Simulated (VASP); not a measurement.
# SnGe7 (Pm-3m) in VASP: single point with PBE

Aim: the single point of SnGe7 with PBE.

Program: VASP 6.6.1. These are calculated values, not measurements. Logs are shortened: lines on timing, memory, paths and dates and some standing lists are left out, and cuts for length are marked.

**1. The cell of the first run**

Symmetry: Pm-3m, No. 221, cubic system. Conventional cell: a = 7.234 Å, b = 7.234 Å, c = 7.234 Å, α = 90.00°, β = 90.00°, γ = 90.00°. Within 3.1 Å of Ge (site symmetry 4mm) lie 2 Ge at 2.32 to 2.46 Å. Ge (site symmetry m-3m) has 6 Ge at 2.46 Å within 3.2 Å.

The cell was generated, and may not be a known phase.

**2. Single point, PBE**

The input, INCAR:

```
PREC = Accurate ; ENCUT = 500
EDIFF = 1E-6 ; ISMEAR = 0
SIGMA = 0.2 ; LREAL = False
LASPH = True ; NELM = 120
ALGO = Normal ; ISIF = 2
LWAVE = False ; LCHARG = True
GGA = PE ; LELF = True
LVHAR = True ; NBANDS = 66
GGA_COMPAT = False
```

The input, KPOINTS:

```
regular mesh
0
Gamma
  3 3 3
```

The input, POSCAR:

```
SnGe7
1.0
    7.2335374176      0.0000000000      0.0000000000
    0.0000000000      7.2335374176      0.0000000000
    0.0000000000      0.0000000000      7.2335374176
Sn Ge
1 7
Direct
    0.0000000000      0.0000000000      0.0000000000
    0.8396230544      0.5000000000      0.5000000000
    0.1603769456      0.5000000000      0.5000000000
    0.5000000000      0.8396230544      0.5000000000
    0.5000000000      0.1603769456      0.5000000000
    0.5000000000      0.5000000000      0.8396230544
    0.5000000000      0.5000000000      0.1603769456
    0.5000000000      0.5000000000      0.5000000000
```

Potentials or basis: VASP PAW PBE potentials, release 64 (Sn_d, Ge_d).

On the command line:

```bash
$ cat potpaw_PBE.64/Sn_d/POTCAR potpaw_PBE.64/Ge_d/POTCAR > POTCAR
$ mpirun -np 1 vasp_std > vasp.out
```

OUTCAR:

```text
PREC = Accurate
   ENCUT = 500
   EDIFF = 1E-6
   ISMEAR = 0
   LREAL = False
   LASPH = True
   NELM = 120
   ISIF = 2
   GGA = PE

 ion  position               nearest neighbor table
   1  0.000  0.000  0.000-
   2  0.840  0.500  0.500-   3 2.32   8 2.46
   3  0.160  0.500  0.500-   2 2.32   8 2.46
   4  0.500  0.840  0.500-   5 2.32   8 2.46
   5  0.500  0.160  0.500-   4 2.32   8 2.46
   6  0.500  0.500  0.840-   7 2.32   8 2.46
   7  0.500  0.500  0.160-   6 2.32   8 2.46
   8  0.500  0.500  0.500-   2 2.46   3 2.46   4 2.46   5 2.46   6 2.46   7 2.46

  LATTYP: Found a simple cubic cell.
 ALAT       =     7.2335374176

  Lattice vectors:

 A1 = (   7.2335374176,   0.0000000000,   0.0000000000)
 A2 = (   0.0000000000,   7.2335374176,   0.0000000000)
 A3 = (   0.0000000000,   0.0000000000,   7.2335374176)

Analysis of symmetry for initial positions (statically):
=====================================================================
 Subroutine PRICEL returns:
 Original cell was already a primitive cell.

 Routine SETGRP: Setting up the symmetry group for a
 simple cubic supercell.

 Subroutine GETGRP returns: Found 48 space group operations
 (whereof 48 operations were pure point group operations)
 out of a pool of 48 trial point group operations.

The static configuration has the point symmetry O_h .

Analysis of symmetry for dynamics (positions and initial velocities):
=====================================================================
 Subroutine PRICEL returns:
 Original cell was already a primitive cell.

 Routine SETGRP: Setting up the symmetry group for a
 simple cubic supercell.

 Subroutine GETGRP returns: Found 48 space group operations
 (whereof 48 operations were pure point group operations)
 out of a pool of 48 trial point group operations.

The dynamic configuration has the point symmetry O_h .

 Subroutine INISYM returns: Found 48 space group operations
 (whereof 48 operations are pure point group operations),
 and found     1 'primitive' translations

----------------------------------------------------------------------------------------

                                     Primitive cell

  volume of cell :     378.4881

  direct lattice vectors                    reciprocal lattice vectors
     7.233537418  0.000000000  0.000000000     0.138244947  0.000000000  0.000000000
     0.000000000  7.233537418  0.000000000     0.000000000  0.138244947  0.000000000
     0.000000000  0.000000000  7.233537418     0.000000000  0.000000000  0.138244947

  length of vectors
     7.233537418  7.233537418  7.233537418     0.138244947  0.138244947  0.138244947

  position of ions in fractional coordinates (direct lattice)
     0.000000000  0.000000000  0.000000000
     0.839623054  0.500000000  0.500000000
     0.160376946  0.500000000  0.500000000
     0.500000000  0.839623054  0.500000000
     0.500000000  0.160376946  0.500000000
     0.500000000  0.500000000  0.839623054
     0.500000000  0.500000000  0.160376946
     0.500000000  0.500000000  0.500000000

  ion indices of the primitive-cell ions
   primitive index   ion index
                 1           1
                 2           2
                 3           3
                 4           4
                 5           5
                 6           6
                 7           7
                 8           8

----------------------------------------------------------------------------------------

 KPOINTS: regular mesh

Automatic generation of k-mesh.
 Grid dimensions read from file:
 generate k-points for:    3    3    3

 Generating k-lattice:

  Cartesian coordinates                     Fractional coordinates (reciprocal lattice)
     0.046081649  0.000000000  0.000000000     0.333333333  0.000000000  0.000000000
     0.000000000  0.046081649  0.000000000     0.000000000  0.333333333  0.000000000
     0.000000000  0.000000000  0.046081649     0.000000000  0.000000000  0.333333333

  Length of vectors
     0.046081649  0.046081649  0.046081649

  Shift w.r.t. Gamma in fractional coordinates (k-lattice)
     0.000000000  0.000000000  0.000000000

 Subroutine IBZKPT returns following result:
 ===========================================

 Found      4 irreducible k-points:

 Following reciprocal coordinates:
            Coordinates               Weight
  0.000000  0.000000  0.000000      1.000000
  0.333333  0.000000  0.000000      6.000000
  0.333333  0.333333  0.000000     12.000000
  0.333333  0.333333  0.333333      8.000000
   k-points           NKPTS =      4   k-points in BZ     NKDIM =      4   number of bands    NBANDS=     66
   number of dos      NEDOS =    301   number of ions     NIONS =      8
   total plane-waves  NPLWV = 157464
   dimension x,y,z NGX =    54 NGY =   54 NGZ =   54
   dimension x,y,z NGXF=   108 NGYF=  108 NGZF=  108
   ions per type =               1   7
   NGX,Y,Z   is equivalent  to a cutoff of  12.41, 12.41, 12.41 a.u.
   NGXF,Y,Z  is equivalent  to a cutoff of  24.82, 24.82, 24.82 a.u.
 SYSTEM =  unknown system
   PREC   = accura    normal or accurate (medium, high low for compatibility)
   ISTART =      0    job   : 0-new  1-cont  2-samecut
   ICHARG =      2    charge: 1-file 2-atom 10-const
   ISPIN  =      1    spin polarized calculation?
   LNONCOLLINEAR =      F non collinear calculations
   LSORBIT =      F    spin-orbit coupling
   LASPH  =      T    aspherical Exc in radial PAW
   ENCUT  =  500.0 eV  36.75 Ry    6.06 a.u.  13.19 13.19 13.19*2*pi/ulx,y,z
   NELM   =    120;   NELMIN=  2; NELMDL= -5     # of ELM steps
   EDIFF  = 0.1E-05   stopping-criterion for ELM
   LREAL  =      F    real-space projection
   EDIFFG = 0.1E-04   stopping-criterion for IOM
   NSW    =      0    number of steps for IOM
   IBRION =     -1    ionic relax: 0-MD 1-quasi-New 2-CG
   NFREE  =      0    steps in history (QN), initial steepest desc. (CG)
   ISIF   =      2    stress and relaxation
   ISYM   =      2    0-nonsym 1-usesym 2-fastsym
   POTIM  = 0.5000    time-step for ionic-motion
   TEBEG  =    0.0;   TEEND  =   0.0 temperature during run
   PSTRESS=    0.0 pullay stress
   NELECT =     112.0000    total number of electrons
   NUPDOWN=      -1.0000    fix difference up-down
   EMIN   =  10.00;   EMAX   =-10.00  energy-range for DOS
   EFERMI =   0.00;   METHOD = LEGACY
   ISMEAR =     0;   SIGMA  =   0.20  broadening in eV -4-tet -1-fermi 0-gaus
   EFERMI_NEDOS =   21; number of points for ismear=-14 and -15
   IALGO  =     38    algorithm
   IMIX   =      4    mixing-type and parameters
     AMIX     =   0.40;   BMIX     =  1.00
     AMIX_MAG =   1.60;   BMIX_MAG =  1.00
  volume/ion in A,a.u.               =      47.31       319.27
  Fermi-wavevector in a.u.,A,eV,Ry     =   1.090930  2.061558 16.192670  1.190128
  Thomas-Fermi vector in A             =   2.227164
   LORBIT       =      0    0 simple, 1 ext, 2 COOP (PROOUT), +10 PAW based schemes
   GGA     = PE    functional components
   LHFCALC =     F    Hartree Fock is set to
   AEXX    =    0.0000 exact exchange contribution
   IVDW    =     0    specifies the selected vdW correction
   LEPSILON=     F    determine dielectric tensor
   LRPA    =     F    only Hartree local field effects (RPA)
 non-spin polarized calculation
 Gauss-broadening in eV      SIGMA  =   0.20
  energy-cutoff  :      500.00
  volume of cell :      378.49
 maximum number of plane-waves:      9627
 NGX is ok and might be reduce to    54

 number of electron     111.9999899 magnetization

 Free energy of the ion-electron system (eV)
  ---------------------------------------------------
  ext. energy  EPLUGINS =         0.00000000
  ---------------------------------------------------
  free energy    TOTEN  =       -23.97238521 eV

  energy without entropy =      -23.70272426  energy(sigma->0) =      -23.83755473

 E-fermi :   0.5135     XC(G=0):  -6.7910

 val. band max:        0.3116759028   @ k =   0.3333   0.0000   0.0000
 cond. band min:       0.5331319319   @ k =   0.3333   0.3333   0.3333
 fundamental gap:      0.2214560291
 Fermi energy:         0.5135389164

 k-point     1 :       0.0000    0.0000    0.0000
  band No.  band energies     occupation
      1     -24.9948      2.00000
      2     -24.9948      2.00000
      3     -24.8861      2.00000
      4     -24.8861      2.00000
      5     -24.8861      2.00000
      6     -24.4735      2.00000
[... 58 lines left out ...]
     65       1.8597      0.00000
     66       2.3620      0.00000

 k-point     2 :       0.3333    0.0000    0.0000
  band No.  band energies     occupation
      1     -24.9948      2.00000
      2     -24.9825      2.00000
      3     -24.8869      2.00000
      4     -24.8869      2.00000
      5     -24.8861      2.00000
      6     -24.4662      2.00000
[... 58 lines left out ...]
     65       2.1706      0.00000
     66       3.8634      0.00000

 k-point     3 :       0.3333    0.3333    0.0000
  band No.  band energies     occupation
      1     -24.9888      2.00000
      2     -24.9759      2.00000
      3     -24.8878      2.00000
      4     -24.8870      2.00000
      5     -24.8869      2.00000
      6     -24.4628      2.00000
[... 58 lines left out ...]
     65       3.3056      0.00000
     66       3.8689      0.00000

 k-point     4 :       0.3333    0.3333    0.3333
  band No.  band energies     occupation
      1     -24.9759      2.00000
      2     -24.9759      2.00000
      3     -24.8878      2.00000
      4     -24.8878      2.00000
      5     -24.8878      2.00000
      6     -24.4611      2.00000
[... 58 lines left out ...]
     65       3.2447      0.00000
     66       3.3870      0.00000

------------------------ aborting loop because EDIFF is reached ----------------------------------------

  FORCE on cell =-STRESS in cart. coord.  units (eV):
  Direction    XX          YY          ZZ          XY          YZ          ZX
  --------------------------------------------------------------------------------------
  -------------------------------------------------------------------------------------
  Total        0.2552476      0.2552476      0.2552476     -0.0000000     -0.0000000     -0.0000000
  in kB        1.0804882      1.0804882      1.0804882     -0.0000000     -0.0000000     -0.0000000
  external PRESSURE =       1.0804882 kB  Pullay stress =       0.0000000 kB

 VOLUME and BASIS-vectors are now :
 -----------------------------------------------------------------------------
  energy-cutoff  :      500.00
  volume of cell :      378.49
      direct lattice vectors                 reciprocal lattice vectors
     7.233537418  0.000000000  0.000000000     0.138244947  0.000000000  0.000000000
     0.000000000  7.233537418  0.000000000     0.000000000  0.138244947  0.000000000
     0.000000000  0.000000000  7.233537418     0.000000000  0.000000000  0.138244947

 POSITION                                       TOTAL-FORCE (eV/Angst)
 -----------------------------------------------------------------------------------
      0.00000      0.00000      0.00000         0.000000      0.000000      0.000000
      6.07344      3.61677      3.61677         0.033176      0.000000      0.000000
      1.16009      3.61677      3.61677        -0.033176     -0.000000     -0.000000
      3.61677      6.07344      3.61677         0.000000      0.033176      0.000000
      3.61677      1.16009      3.61677         0.000000     -0.033176     -0.000000
      3.61677      3.61677      6.07344         0.000000      0.000000      0.033176
      3.61677      3.61677      1.16009         0.000000     -0.000000     -0.033176
      3.61677      3.61677      3.61677         0.000000      0.000000      0.000000
 -----------------------------------------------------------------------------------
    total drift:                                0.000000      0.000000      0.000000

  FREE ENERGIE OF THE ION-ELECTRON SYSTEM (eV)
  ---------------------------------------------------
  free  energy   TOTEN  =       -23.9723852053 eV

  energy  without entropy=      -23.7027242592  energy(sigma->0) =      -23.83755473
```

Wall time 3.3 min (1 thread of Intel Xeon 8481C, shared host); peak memory 0.39 GiB.

What came out:

- Free energy: -23.9724 eV
- Pressure: 0.1 GPa
- Largest force: 0.033 eV/Å
- Band gap on the k mesh: zero (bands 56 and 57 overlap by 0.33 eV)

Forces in eV/Å, atoms in the order of the input:
```
Sn   0.000  0.000  0.000
Ge   0.033  0.000  0.000
Ge  -0.033  0.000  0.000
Ge   0.000  0.033  0.000
Ge   0.000 -0.033  0.000
Ge   0.000  0.000  0.033
Ge   0.000  0.000 -0.033
Ge   0.000  0.000  0.000
```

Caveat: semilocal functionals underestimate gaps, and a narrow one can read as zero; spin-orbit coupling is left out, which moves the levels of the heavy elements.

The gap in the log of VASP goes by the Fermi energy; the results here count the filled bands.